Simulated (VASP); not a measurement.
Here is a VASP 6.6.1 calculation.

The input INCAR:

```
ALGO = Normal
EDIFF = 1E-7
ENCUT = 520
GGA = PS
ISIF = 2
ISMEAR = 0
LASPH = True
LCHARG = False
LREAL = False
LWAVE = False
NBANDS = 18
NELM = 100
PREC = Accurate
SIGMA = 0.1
```

KPOINTS

```
k-points
0
Gamma
  10 10 10
```

POSCAR

```
Mg3Sn
1.0
    4.6573093722      0.0000000000      0.0000000000
    0.0000000000      4.6573093722      0.0000000000
    0.0000000000      0.0000000000      4.6573093722
Mg Sn
3 1
Direct
    0.5000000000      0.5000000000      0.0000000000
    0.5000000000      0.0000000000      0.5000000000
    0.0000000000      0.5000000000      0.5000000000
    0.0000000000      0.0000000000      0.0000000000
```

Potentials or basis: VASP PAW PBE potentials, release 64 (Mg, Sn_d).

Run with:

```sh
$ cat potpaw_PBE.64/Mg/POTCAR potpaw_PBE.64/Sn_d/POTCAR > POTCAR
$ mpirun -np 1 vasp_std > vasp.out
```

(1) Estimate the pressure.

(2) Estimate the band gap on the k mesh.

Results:

(1) -4.7 GPa.

(2) zero (bands 10 and 11 overlap by 2.11 eV).

Caveat: the cell differs from its parent crystal (strained); the cell stands under tension; the PAW data sets were made with another functional, which shifts forces and pressure a little; spin-orbit coupling is left out, which moves the levels of the heavy elements.

Timing: the PBEsol single point behind this (4 atoms in its input) needed 47 s on one MPI rank of AMD EPYC 9R45 (Zen 5). The host was shared with other jobs, which can slow a run.
